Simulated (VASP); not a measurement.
Set up this calculation in VASP 6.6.1, as the native input.

```
Task                   : relaxation of volume and atoms at fixed shape
Functional             : PBEsol
Potentials or basis    : VASP PAW PBE potentials, release 64 (O, Ca_sv)
Cutoff                 : 600 eV
k mesh                 : 1 × 1 × 1, shifted
Occupations            : fermi-dirac, width 0.05 eV
Spin                   : no spin polarisation
Dipole correction      : no
Further INCAR settings : LREAL = Auto; ALGO = Normal; EDIFF = 1e-06; IBRION = 2; EDIFFG = -0.03; NSW = 100; ISIF = 8
```

The structure of CaO lies in POSCAR:

```
CaO
1.0
    9.5352000000      0.0000000000      0.0000000000
    0.0000000000      9.5352000000      0.0000000000
    0.0000000000      0.0000000000      9.5352000000
O Ca
32 32
Direct
    0.2500000000      0.0000000000      0.0000000000
    0.2500000000      0.0000000000      0.5000000000
    0.2500000000      0.5000000000      0.0000000000
    0.2500000000      0.5000000000      0.5000000000
    0.7500000000      0.0000000000      0.0000000000
    0.7500000000      0.0000000000      0.5000000000
    0.7500000000      0.5000000000      0.0000000000
    0.7500000000      0.5000000000      0.5000000000
    0.0000000000      0.2500000000      0.0000000000
    0.0000000000      0.2500000000      0.5000000000
    0.0000000000      0.7500000000      0.0000000000
    0.0000000000      0.7500000000      0.5000000000
    0.5000000000      0.2500000000      0.0000000000
    0.5000000000      0.2500000000      0.5000000000
    0.5000000000      0.7500000000      0.0000000000
    0.5000000000      0.7500000000      0.5000000000
    0.0000000000      0.0000000000      0.2500000000
    0.0000000000      0.0000000000      0.7500000000
    0.0000000000      0.5000000000      0.2500000000
    0.0000000000      0.5000000000      0.7500000000
    0.5000000000      0.0000000000      0.2500000000
    0.5000000000      0.0000000000      0.7500000000
    0.5000000000      0.5000000000      0.2500000000
    0.5000000000      0.5000000000      0.7500000000
    0.2500000000      0.2500000000      0.2500000000
    0.2500000000      0.2500000000      0.7500000000
    0.2500000000      0.7500000000      0.2500000000
    0.2500000000      0.7500000000      0.7500000000
    0.7500000000      0.2500000000      0.2500000000
    0.7500000000      0.2500000000      0.7500000000
    0.7500000000      0.7500000000      0.2500000000
    0.7500000000      0.7500000000      0.7500000000
    0.0000000000      0.0000000000      0.0000000000
    0.0000000000      0.0000000000      0.5000000000
    0.0000000000      0.5000000000      0.0000000000
    0.0000000000      0.5000000000      0.5000000000
    0.5000000000      0.0000000000      0.0000000000
    0.5000000000      0.0000000000      0.5000000000
    0.5000000000      0.5000000000      0.0000000000
    0.5000000000      0.5000000000      0.5000000000
    0.2500000000      0.2500000000      0.0000000000
    0.2500000000      0.2500000000      0.5000000000
    0.2500000000      0.7500000000      0.0000000000
    0.2500000000      0.7500000000      0.5000000000
    0.7500000000      0.2500000000      0.0000000000
    0.7500000000      0.2500000000      0.5000000000
    0.7500000000      0.7500000000      0.0000000000
    0.7500000000      0.7500000000      0.5000000000
    0.2500000000      0.0000000000      0.2500000000
    0.2500000000      0.0000000000      0.7500000000
    0.2500000000      0.5000000000      0.2500000000
    0.2500000000      0.5000000000      0.7500000000
    0.7500000000      0.0000000000      0.2500000000
    0.7500000000      0.0000000000      0.7500000000
    0.7500000000      0.5000000000      0.2500000000
    0.7500000000      0.5000000000      0.7500000000
    0.0000000000      0.2500000000      0.2500000000
    0.0000000000      0.2500000000      0.7500000000
    0.0000000000      0.7500000000      0.2500000000
    0.0000000000      0.7500000000      0.7500000000
    0.5000000000      0.2500000000      0.2500000000
    0.5000000000      0.2500000000      0.7500000000
    0.5000000000      0.7500000000      0.2500000000
    0.5000000000      0.7500000000      0.7500000000
```

One way to write it, as run:

INCAR

```
PREC = Accurate
ENCUT = 600
EDIFF = 1E-6
ISMEAR = -1
SIGMA = 0.05
LREAL = Auto
LASPH = True
NELM = 100
ALGO = Normal
ISIF = 8
LWAVE = False
LCHARG = False
GGA = PS
IBRION = 2
NSW = 100
EDIFFG = -0.03
LUSENCCL = False
```

KPOINTS

```
Automatic mesh
0
Gamma
  1 1 1
  0.5 0.5 0.5
```

Potentials or basis: VASP PAW PBE potentials, release 64 (O, Ca_sv).

Run with:

```bash
$ cat potpaw_PBE.64/O/POTCAR potpaw_PBE.64/Ca_sv/POTCAR > POTCAR
$ mpirun -np 1 vasp_std > vasp.out
```

Results of the run:

| Item | Value |
| --- | --- |
| Relaxed volume | 13.45 Å³/atom |
| Relaxed cell | a = 9.512 Å, b = 9.512 Å, c = 9.512 Å, α = 90.00°, β = 90.00°, γ = 90.00° |
| Space group after relaxing (to 0.1 Å) | Fm-3m (No. 225) |
| Energy gained by relaxing | 0.1 meV/atom |
| Ionic steps | 2 |
| Pressure after relaxing | 0.2 GPa |
| Band gap on the k mesh | 6.08 eV |

Caveat: the k points lie up to 0.66 Å⁻¹ apart in the final cell; the PAW data sets were made with another functional, which shifts forces and pressure a little; a shifted mesh leaves out Γ, where band edges can lie.

Run time: 3.1 min on 1 × NVIDIA H100 80GB with 1 thread of AMD EPYC 7R13 Processor (Zen 3), with other jobs on the host, peak memory 1.8 GiB.
